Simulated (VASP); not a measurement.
WSeS, 3 atoms in the cell. The cell holds a slab with vacuum, 3 atoms: a = 3.184 Å, b = 3.184 Å, c = 21.400 Å, α = 90.00°, β = 90.00°, γ = 120.00°. 

```yaml
Program: VASP 6.6.1
Task: single point
Functional: PBEsol
Dispersion: D4
Potentials_or_basis: VASP PAW PBE potentials, release 64 (S, W_sv, Se)
Cutoff: 400 eV
k_mesh: 12 × 12 × 1
Occupations: gaussian, width 0.04 eV
Spin: no spin polarisation
Dipole_correction: yes
Further_INCAR_settings: ALGO = Normal; EDIFF = 1e-06; NBANDS = 20; NELMDL = -8
```

Potentials or basis: VASP PAW PBE potentials, release 64 (S, W_sv, Se).

The run is started by

```sh
$ cat potpaw_PBE.64/S/POTCAR potpaw_PBE.64/W_sv/POTCAR potpaw_PBE.64/Se/POTCAR > POTCAR
$ mpirun -np 1 vasp_std > vasp.out
```

Hardware: 1 thread of Intel Xeon 8481C, with other jobs on the host.

Estimate the wall time of this run.

Run time: 87 s on 1 thread of Intel Xeon 8481C, on a shared host, peak memory 0.28 GiB. Counts: scf iterations 25, k points 19.
